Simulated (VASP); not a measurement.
# AlNi3 (P4/mmm) in VASP: a series of runs

The runs below take AlNi3 through single point, with PBE.

Program: VASP 6.6.1. These are calculated values, not measurements. Logs are shortened: lines on timing, memory, paths and dates and some standing lists are left out, and cuts for length are marked.

### Step 1. The cell of the first run

The structure is tetragonal, space group P4/mmm (No. 123). The conventional cell has a = 3.531 Å, b = 3.531 Å, c = 3.610 Å, α = 90.00°, β = 90.00°, γ = 90.00°. Within 3.3 Å of Al (site symmetry 4/mmm) lie 12 Ni at 2.50 to 2.52 Å. Within 3.3 Å of Ni (site symmetry mmm) lie 8 Ni at 2.50 to 2.52 Å and 4 Al at 2.52 Å. Ni (site symmetry 4/mmm) has 4 Al at 2.50 Å and 8 Ni at 2.52 Å within 3.3 Å.

### Step 2. Single point, PBE, collinear spin, ferromagnetic start (biaxial strain in the a-b plane: -1.0 %, then relaxed in part)

File INCAR:

```
SYSTEM = AlNi3
ALGO = Normal
EDIFF = 1E-6
ENCUT = 520
GGA = PE
ISIF = 2
ISMEAR = 0
ISPIN = 2
LASPH = .True.
LCHARG = .False.
LMAXMIX = 4
LORBIT = 11
LREAL = .False.
LWAVE = .False.
MAGMOM = 0 0.3 0.3 0.3
NBANDS = 28
NELM = 150
PREC = Accurate
SIGMA = 0.1
```

File KPOINTS:

```
k-points
0
Gamma
  14 14 14
  0 0 0
```

File POSCAR:

```
AlNi3
1.0
    3.5310120940      0.0000000000      0.0000000000
    0.0000000000      3.5310120940      0.0000000000
    0.0000000000      0.0000000000      3.6095338838
Al Ni
1 3
Direct
    0.0000000000      0.0000000000      0.0000000000
    0.0000000000      0.5000000000      0.5000000000
    0.5000000000      0.0000000000      0.5000000000
    0.5000000000      0.5000000000      0.0000000000
```

Potentials or basis: VASP PAW PBE potentials, release 64 (Al, Ni).

Launch:

```bash
$ cat potpaw_PBE.64/Al/POTCAR potpaw_PBE.64/Ni/POTCAR > POTCAR
$ mpirun -np 1 vasp_std > vasp.out
```

OUTCAR:

```text
SYSTEM = AlNi3
   EDIFF = 1E-6
   ENCUT = 520
   GGA = PE
   ISIF = 2
   ISMEAR = 0
   ISPIN = 2
   LASPH = .True.
   LORBIT = 11
   LREAL = .False.
   NELM = 150
   PREC = Accurate

 ion  position               nearest neighbor table
   1  0.000  0.000  0.000-   4 2.50   4 2.50   4 2.50   4 2.50   3 2.52   2 2.52   3 2.52   2 2.52
                             3 2.52   2 2.52   3 2.52   2 2.52
   2  0.000  0.500  0.500-   3 2.50   3 2.50   3 2.50   3 2.50   4 2.52   1 2.52   1 2.52   1 2.52
                             4 2.52   4 2.52   4 2.52   1 2.52
   3  0.500  0.000  0.500-   2 2.50   2 2.50   2 2.50   2 2.50   4 2.52   1 2.52   4 2.52   4 2.52
                             1 2.52   4 2.52   1 2.52   1 2.52
   4  0.500  0.500  0.000-   1 2.50   1 2.50   1 2.50   1 2.50   3 2.52   2 2.52   3 2.52   3 2.52
                             3 2.52   2 2.52   2 2.52   2 2.52

  LATTYP: Found a simple tetragonal cell.
 ALAT       =     3.5310120940
 C/A-ratio  =     1.0222377573

  Lattice vectors:

 A1 = (   3.5310120940,   0.0000000000,   0.0000000000)
 A2 = (   0.0000000000,   3.5310120940,   0.0000000000)
 A3 = (   0.0000000000,   0.0000000000,   3.6095338838)

Analysis of symmetry for initial positions (statically):
=====================================================================
 Subroutine PRICEL returns:
 Original cell was already a primitive cell.

 Routine SETGRP: Setting up the symmetry group for a
 simple tetragonal supercell.

 Subroutine GETGRP returns: Found 16 space group operations
 (whereof 16 operations were pure point group operations)
 out of a pool of 16 trial point group operations.

The static configuration has the point symmetry D_4h.

Analysis of symmetry for dynamics (positions and initial velocities):
=====================================================================
 Subroutine PRICEL returns:
 Original cell was already a primitive cell.

 Routine SETGRP: Setting up the symmetry group for a
 simple tetragonal supercell.

 Subroutine GETGRP returns: Found 16 space group operations
 (whereof 16 operations were pure point group operations)
 out of a pool of 16 trial point group operations.

The dynamic configuration has the point symmetry D_4h.

Analysis of structural, dynamic, and magnetic symmetry:
=====================================================================
 Subroutine PRICEL returns:
 Original cell was already a primitive cell.

 Routine SETGRP: Setting up the symmetry group for a
 simple tetragonal supercell.

 Subroutine GETGRP returns: Found 16 space group operations
 (whereof 16 operations were pure point group operations)
 out of a pool of 16 trial point group operations.

The overall configuration has the point symmetry D_4h.

 Subroutine INISYM returns: Found 16 space group operations
 (whereof 16 operations are pure point group operations),
 and found     1 'primitive' translations

----------------------------------------------------------------------------------------

                                     Primitive cell

  volume of cell :      45.0038

  direct lattice vectors                    reciprocal lattice vectors
     3.531012094  0.000000000  0.000000000     0.283204921  0.000000000  0.000000000
     0.000000000  3.531012094  0.000000000     0.000000000  0.283204921  0.000000000
     0.000000000  0.000000000  3.609533884     0.000000000  0.000000000  0.277044082

  length of vectors
     3.531012094  3.531012094  3.609533884     0.283204921  0.283204921  0.277044082

  position of ions in fractional coordinates (direct lattice)
     0.000000000  0.000000000  0.000000000
     0.000000000  0.500000000  0.500000000
     0.500000000  0.000000000  0.500000000
     0.500000000  0.500000000  0.000000000

  ion indices of the primitive-cell ions
   primitive index   ion index
                 1           1
                 2           2
                 3           3
                 4           4

----------------------------------------------------------------------------------------

 KPOINTS: k-points

Automatic generation of k-mesh.
 Grid dimensions read from file:
 generate k-points for:   14   14   14

 Generating k-lattice:

  Cartesian coordinates                     Fractional coordinates (reciprocal lattice)
     0.020228923  0.000000000  0.000000000     0.071428571  0.000000000  0.000000000
     0.000000000  0.020228923  0.000000000     0.000000000  0.071428571  0.000000000
     0.000000000  0.000000000  0.019788863     0.000000000  0.000000000  0.071428571

  Length of vectors
     0.020228923  0.020228923  0.019788863

  Shift w.r.t. Gamma in fractional coordinates (k-lattice)
     0.000000000  0.000000000  0.000000000

 Subroutine IBZKPT returns following result:
 ===========================================

 Found    288 irreducible k-points:

 Following reciprocal coordinates:
            Coordinates               Weight
  0.000000  0.000000  0.000000      1.000000
[... 95 lines left out ...]
     28      23.6434      0.00000

 k-point     2 :       0.0714    0.0000    0.0000
  band No.  band energies     occupation
      1      -0.3685      1.00000
      2       5.2502      1.00000
      3       5.8632      1.00000
      4       5.9290      1.00000
      5       6.2491      1.00000
      6       6.2560      1.00000
[... 20 lines left out ...]
     27      22.9730      0.00000
     28      23.3433      0.00000

 k-point     3 :       0.1429    0.0000    0.0000
  band No.  band energies     occupation
      1      -0.1792      1.00000
      2       5.2938      1.00000
      3       5.7579      1.00000
      4       6.0432      1.00000
      5       6.2729      1.00000
      6       6.2944      1.00000
[... 616 lines left out ...]
      3       5.6893      1.00000
      4       6.2467      1.00000
      5       6.2985      1.00000
      6       6.5152      1.00000
[... 20 lines left out ...]
     27      22.4839      0.00000
     28      24.7574      0.00000

 k-point    24 :       0.3571    0.2143    0.0000
  band No.  band energies     occupation
      1       1.6075      1.00000
      2       4.4975      1.00000
      3       5.8712      1.00000
      4       6.3032      1.00000
      5       6.3432      1.00000
      6       6.6952      1.00000
[... 20 lines left out ...]
     27      23.6015      0.00000
     28      24.3406      0.00000

 [... further k-points ...]

 spin component 2

 k-point     1 :       0.0000    0.0000    0.0000
  band No.  band energies     occupation
      1      -0.4614      1.00000
      2       5.3052      1.00000
      3       6.0286      1.00000
      4       6.0585      1.00000
      5       6.5198      1.00000
      6       6.5198      1.00000
[... 20 lines left out ...]
     27      23.6419      0.00000
     28      23.6419      0.00000

 k-point     2 :       0.0714    0.0000    0.0000
  band No.  band energies     occupation
      1      -0.3980      1.00000
      2       5.3267      1.00000
      3       6.0069      1.00000
      4       6.0796      1.00000
      5       6.5250      1.00000
      6       6.5363      1.00000
[... 20 lines left out ...]
     27      22.9781      0.00000
     28      23.3457      0.00000

 k-point     3 :       0.1429    0.0000    0.0000
  band No.  band energies     occupation
      1      -0.2088      1.00000
      2       5.3669      1.00000
      3       5.8838      1.00000
      4       6.1981      1.00000
      5       6.5397      1.00000
      6       6.5747      1.00000
[... 616 lines left out ...]
      3       5.7704      1.00000
      4       6.3667      1.00000
      5       6.5195      1.00000
      6       6.7565      1.00000
[... 20 lines left out ...]
     27      22.4996      0.00000
     28      24.7685      0.00000

 k-point    24 :       0.3571    0.2143    0.0000
  band No.  band energies     occupation
      1       1.5794      1.00000
      2       4.5102      1.00000
      3       5.9654      1.00000
      4       6.4197      1.00000
      5       6.5403      1.00000
      6       6.9295      1.00000
[... 20 lines left out ...]
     27      23.6147      0.00000
     28      24.3476      0.00000

 [... further k-points ...]

------------------------ aborting loop because EDIFF is reached ----------------------------------------

  FORCE on cell =-STRESS in cart. coord.  units (eV):
  Direction    XX          YY          ZZ          XY          YZ          ZX
  --------------------------------------------------------------------------------------
  -------------------------------------------------------------------------------------
  Total        0.6460958      0.6460958      0.0188867      0.0000000     -0.0000000     -0.0000000
  in kB       23.0015954     23.0015954      0.6723830      0.0000000     -0.0000000     -0.0000000
  external PRESSURE =      15.5585246 kB  Pullay stress =       0.0000000 kB

 VOLUME and BASIS-vectors are now :
 -----------------------------------------------------------------------------
  energy-cutoff  :      520.00
  volume of cell :       45.00
      direct lattice vectors                 reciprocal lattice vectors
     3.531012094  0.000000000  0.000000000     0.283204921  0.000000000  0.000000000
     0.000000000  3.531012094  0.000000000     0.000000000  0.283204921  0.000000000
     0.000000000  0.000000000  3.609533884     0.000000000  0.000000000  0.277044082

 POSITION                                       TOTAL-FORCE (eV/Angst)
 -----------------------------------------------------------------------------------
      0.00000      0.00000      0.00000         0.000000      0.000000      0.000000
      0.00000      1.76551      1.80477         0.000000      0.000000      0.000000
      1.76551      0.00000      1.80477         0.000000      0.000000      0.000000
      1.76551      1.76551      0.00000         0.000000      0.000000      0.000000
 -----------------------------------------------------------------------------------
    total drift:                                0.000000      0.000000      0.000000

  FREE ENERGIE OF THE ION-ELECTRON SYSTEM (eV)
  ---------------------------------------------------
  free  energy   TOTEN  =       -21.8992782687 eV

  energy  without entropy=      -21.8822973271  energy(sigma->0) =      -21.89078780

 total charge

# of ion       s       p       d       tot
------------------------------------------
    1        0.409   0.393   0.000   0.802
    2        0.494   0.519   8.379   9.392
    3        0.494   0.519   8.379   9.392
    4        0.494   0.519   8.386   9.400
--------------------------------------------------
tot          1.891   1.950  25.145  28.986

 magnetization (x)

# of ion       s       p       d       tot
------------------------------------------
    1       -0.001  -0.008   0.000  -0.008
    2       -0.003  -0.009   0.267   0.255
    3       -0.003  -0.009   0.267   0.255
    4       -0.003  -0.010   0.255   0.242
--------------------------------------------------
tot         -0.010  -0.036   0.790   0.744
```

Run time: 14 min. Hardware: 1 thread of Oxide Virtual Turin-like, shared host; peak memory 0.53 GiB.

Results:

| Item | Value |
| --- | --- |
| Free energy | -21.8993 eV |
| Pressure | 1.6 GPa |
| Net moment | 0.70 μB per cell |
| Site moments | Al -0.01; Ni +0.26, +0.24 (each value once) μB |
| Valence electrons inside the program's atomic spheres | Al 0.80; Ni 9.39, 9.40 (each value once) |

Caveat: the cell differs from its parent crystal (biaxial strain in the a-b plane: -1.0 %, then relaxed in part).

### Step 3. Single point, PBE, collinear spin, ferromagnetic start (uniaxial strain along a: +2.0 %, then relaxed in part)

File INCAR:

```
  ALGO = Normal
  EDIFF = 1E-6
  ENCUT = 520
  GGA = PE
  ISIF = 2
  ISMEAR = 0
  ISPIN = 2
  LASPH = T
  LCHARG = F
  LMAXMIX = 4
  LORBIT = 11
  LREAL = F
  LWAVE = F
  MAGMOM = 0 0.3 0.3 0.3
  NBANDS = 28
  NELM = 150
  PREC = Accurate
  SIGMA = 0.1
```

File KPOINTS:

```
k-points
0
Gamma
  14 14 14
```

File POSCAR:

```
AlNi3
1.0
    3.6380124725      0.0000000000      0.0000000000
    0.0000000000      3.5410018908      0.0000000000
    0.0000000000      0.0000000000      3.5410018908
Al Ni
1 3
Direct
    0.0000000000      0.0000000000      0.0000000000
    0.0000000000      0.5000000000      0.5000000000
    0.5000000000      0.0000000000      0.5000000000
    0.5000000000      0.5000000000      0.0000000000
```

Potentials or basis: VASP PAW PBE potentials, release 64 (Al, Ni).

Launch:

```bash
$ cat potpaw_PBE.64/Al/POTCAR potpaw_PBE.64/Ni/POTCAR > POTCAR
$ mpirun -np 1 vasp_std > vasp.out
```

Wall time 12 min (1 thread of Oxide Virtual Turin-like, shared host); peak memory 0.53 GiB.

Results (log left out):

```
Free energy                                           : -21.8982 eV
Pressure                                              : -0.9 GPa
Net moment                                            : 0.71 μB per cell
Site moments                                          : Al -0.01; Ni +0.24, +0.26 (each value once) μB
Valence electrons inside the program's atomic spheres : Al 0.80; Ni 9.38, 9.37 (each value once)
```

Stress tensor (GPa, compression positive):
```
-2.72  0.00  0.00
 0.00 -0.01  0.00
 0.00  0.00 -0.01
```

Levels at points of the mesh, in eV from the Fermi level:
Spin up:
| k point | band 15 | band 16 | band 17 | band 18 | band 19 | band 20 |
| --- | --- | --- | --- | --- | --- | --- |
| (0.00, 0.00, 0.00) | -0.13 | -0.03 | 0.50 | 1.06 | 1.06 | 6.22 |
| (0.50, 0.00, 0.00) | -1.04 | -0.45 | -0.03 | 5.39 | 5.39 | 5.65 |
| (0.00, 0.50, 0.00) | -1.02 | -0.54 | -0.13 | 5.23 | 5.26 | 5.67 |
| (0.50, 0.50, 0.00) | -1.00 | -0.98 | -0.58 | 0.77 | 0.78 | 8.14 |
| (0.00, 0.50, 0.50) | -0.94 | -0.91 | -0.55 | 0.87 | 0.87 | 7.86 |
| (0.50, 0.50, 0.50) | -0.99 | -0.30 | -0.25 | -0.25 | -0.14 | 3.29 |
Spin down:
| k point | band 13 | band 14 | band 15 | band 16 | band 17 | band 18 | band 19 | band 20 |
| --- | --- | --- | --- | --- | --- | --- | --- | --- |
| (0.00, 0.00, 0.00) | 0.00 | 0.30 | 0.30 | 0.41 | 0.46 | 1.02 | 1.02 | 6.31 |
| (0.50, 0.00, 0.00) | -0.85 | -0.85 | -0.81 | -0.26 | 0.41 | 5.44 | 5.44 | 5.70 |
| (0.00, 0.50, 0.00) | -0.95 | -0.91 | -0.80 | -0.35 | 0.30 | 5.29 | 5.31 | 5.72 |
| (0.50, 0.50, 0.00) | -1.10 | -1.04 | -0.79 | -0.59 | -0.44 | 1.05 | 1.06 | 8.15 |
| (0.00, 0.50, 0.50) | -1.06 | -1.04 | -0.72 | -0.53 | -0.43 | 1.16 | 1.16 | 7.88 |
| (0.50, 0.50, 0.50) | -1.11 | -0.94 | -0.81 | -0.16 | 0.07 | 0.12 | 0.12 | 3.38 |

Caveat: the cell differs from its parent crystal (uniaxial strain along a: +2.0 %, then relaxed in part).

### Step 4. Single point, PBE, collinear spin, ferromagnetic start (uniaxial strain along a: +1.0 %, then relaxed in part)

File INCAR:

```
SYSTEM = AlNi3
PREC = Accurate
ENCUT = 520
EDIFF = 1E-6
ISMEAR = 0
SIGMA = 0.1
LREAL = .False.
LASPH = .True.
NELM = 150
ALGO = Normal
ISIF = 2
LWAVE = .False.
LCHARG = .True.
ISPIN = 2
MAGMOM = 0 0.3 0.3 0.3
LORBIT = 11
LMAXMIX = 4
GGA = PE
LELF = .True.
LVHAR = .True.
NBANDS = 28
```

File KPOINTS:

```
Automatic mesh
0
Gamma
  14 14 14
  0 0 0
```

File POSCAR:

```
AlNi3
1.0
    3.6023456835      0.0000000000      0.0000000000
    0.0000000000      3.5535715469      0.0000000000
    0.0000000000      0.0000000000      3.5535715469
Al Ni
1 3
Direct
    0.0000000000      0.0000000000      0.0000000000
    0.0000000000      0.5000000000      0.5000000000
    0.5000000000      0.0000000000      0.5000000000
    0.5000000000      0.5000000000      0.0000000000
```

Launch:

```bash
$ cat potpaw_PBE.64/Al/POTCAR potpaw_PBE.64/Ni/POTCAR > POTCAR
$ mpirun -np 1 vasp_std > vasp.out
```

It took 17 min on 1 thread of Oxide Virtual Turin-like, shared host; peak memory 0.53 GiB.

The run converged. Its results:

| Item | Value |
| --- | --- |
| Free energy | -21.9037 eV |
| Pressure | -0.5 GPa |
| Net moment | 0.71 μB per cell |
| Site moments | Al -0.01; Ni +0.25, +0.26 (each value once) μB |
| Valence electrons inside the program's atomic spheres | Al 0.80; Ni 9.38, 9.37 (each value once) |

Stress tensor (GPa, compression positive):
```
-1.33  0.00  0.00
 0.00 -0.02  0.00
 0.00  0.00 -0.02
```

Levels at points of the mesh, in eV from the Fermi level:
Spin up:
```tsv
k point	band 15	band 16	band 17	band 18	band 19	band 20
(0.00, 0.00, 0.00)	-0.11	-0.07	0.68	0.96	0.96	6.38
(0.50, 0.00, 0.00)	-1.04	-0.48	-0.06	5.42	5.42	5.61
(0.00, 0.50, 0.00)	-1.03	-0.52	-0.11	5.34	5.41	5.57
(0.50, 0.50, 0.00)	-0.99	-0.97	-0.58	0.79	0.80	8.11
(0.00, 0.50, 0.50)	-0.96	-0.93	-0.57	0.84	0.84	7.97
(0.50, 0.50, 0.50)	-1.03	-0.28	-0.26	-0.26	-0.15	3.30
```
Spin down:
```tsv
k point	band 12	band 13	band 14	band 15	band 16	band 17	band 18	band 19	band 20	band 21
(0.00, 0.00, 0.00)	-0.36	0.01	0.32	0.32	0.38	0.64	0.93	0.93	6.47	6.68
(0.50, 0.00, 0.00)	-1.05	-0.88	-0.88	-0.81	-0.29	0.38	5.47	5.47	5.65	5.65
(0.00, 0.50, 0.00)	-0.99	-0.93	-0.91	-0.80	-0.34	0.32	5.39	5.46	5.62	5.70
(0.50, 0.50, 0.00)	-1.14	-1.11	-1.06	-0.78	-0.58	-0.44	1.08	1.08	8.13	8.18
(0.00, 0.50, 0.50)	-1.09	-1.09	-1.06	-0.75	-0.55	-0.43	1.14	1.14	7.99	8.04
(0.50, 0.50, 0.50)	-1.12	-1.12	-0.91	-0.84	-0.17	0.09	0.12	0.12	3.40	4.12
```

Caveat: the cell differs from its parent crystal (uniaxial strain along a: +1.0 %, then relaxed in part).

### Step 5. Summary

| cell | gap on the mesh (eV) | pressure (GPa) | moment (μB) |
| --- | --- | --- | --- |
| a = 3.531, b = 3.531, c = 3.610 Å, 4 atoms | none | 1.6 | 0.70 |
| a = 3.638, b = 3.541, c = 3.541 Å, 4 atoms | none | -0.9 | 0.71 |
| a = 3.602, b = 3.554, c = 3.554 Å, 4 atoms | none | -0.5 | 0.71 |

Alike in all rows: task single point; level PBE; potentials or basis VASP PAW PBE potentials, release 64 (Al, Ni); spin collinear, ferromagnetic start; k mesh 14 × 14 × 14; cutoff (eV) 520; smearing gaussian 0.1 eV.

Absolute energies hang on the potentials; compare differences alone.
